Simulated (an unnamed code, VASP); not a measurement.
# MgO: VASP beside the unnamed code

Contents of INCAR:

```
ALGO = Normal
EDIFF = 1E-6
ENCUT = 520
GGA = PS
ISIF = 2
ISMEAR = 0
LASPH = True
LCHARG = False
LREAL = False
LWAVE = False
NBANDS = 26
NELM = 60
PREC = Accurate
SIGMA = 0.05
```

KPOINTS

```
k-points
0
Gamma
  6 6 6
```

File POSCAR:

```
MgO
1.0
    4.2142114404      0.0000000000      0.0000000000
    0.0000000000     -4.2142114404      0.0000000000
    0.0000000000      0.0000000000     -4.2142114404
Mg O
4 4
Direct
    0.0503373021      0.0503373021      0.0000000000
    0.5000000000      0.5000000000      0.0000000000
    0.5000000000      0.0000000000      0.5000000000
    0.0000000000      0.5000000000      0.5000000000
    0.5000000000      0.0000000000      0.0000000000
    0.0000000000      0.5000000000      0.0000000000
    0.0000000000      0.0000000000      0.5000000000
    0.5000000000      0.5000000000      0.5000000000
```

Input for the unnamed code:

```yaml
crystal:
  lattice:
    - [4.2142114404, 0.0, 0.0]
    - [0.0, -4.2142114404, 0.0]
    - [0.0, 0.0, -4.2142114404]
  atoms:
    - { symbol: Mg, position: [0.0503373021, 0.0503373021, 0.0] }
    - { symbol: Mg, position: [0.5, 0.5, 0.0] }
    - { symbol: Mg, position: [0.5, 0.0, 0.5] }
    - { symbol: Mg, position: [0.0, 0.5, 0.5] }
    - { symbol: O, position: [0.5, 0.0, 0.0] }
    - { symbol: O, position: [0.0, 0.5, 0.0] }
    - { symbol: O, position: [0.0, 0.0, 0.5] }
    - { symbol: O, position: [0.5, 0.5, 0.5] }
basis:
  ecutwfc: 420
kpoints:
  mp_grid: { grid: [6, 6, 6] }
hamiltonian:
  xc: pbesol
scf:
  occupations: { method: gaussian, width: 0.05 }
output:
  forces: true
  stress: true
  eigenvalues: true
```

Alike in both runs: task single point; functional PBEsol; k mesh 6 × 6 × 6; occupations gaussian, width 0.05 eV; no spin polarisation.

|  | VASP | unnamed code |
| --- | --- | --- |
| version | VASP 6.6.1 | unnamed code |
| potentials or method | VASP PAW PBE potentials, release 64 (Mg, O) | scalar-relativistic, plane waves, PAW |
| plane-wave cutoff (eV) | 520 | 420 |
| valence electrons in the cell | 32 | 64 |

```csv
,VASP,unnamed code,unnamed code less VASP
gap on the k mesh at the Fermi level (eV),4.61,4.61,-0.002
least direct gap on the mesh (eV),4.61,4.61,-0.002
pressure (GPa),2.2,2.6,+0.43
"traceless stress, the component that is largest in VASP (GPa)",-2.51,-2.46,+0.045
rms of the force components (eV/Å),0.753,0.742,-0.0107
```

VASP's potentials were made for PBE, not for PBEsol. Atom by atom the forces differ by 0.011 eV/Å (rms over components). With one functional, cell and mesh, what is left measures potentials, basis and numerics. VASP's potentials hold 32 valence electrons a cell and the unnamed code's 64, so a difference there can come from the potentials and not from the codes.

Time and hardware:

- unnamed code: 13 s of wall time on 1 thread of an Arm Neoverse V1, started by `dft run input.yaml --threads 1 --pin off --max-ram 2560MiB --backend cpu --events-out ev --progress --plain --runs-dir out`.

Each run was timed once on a host shared with other jobs, which can slow it. A time includes anything else that the run computed. The unnamed code was a development build.
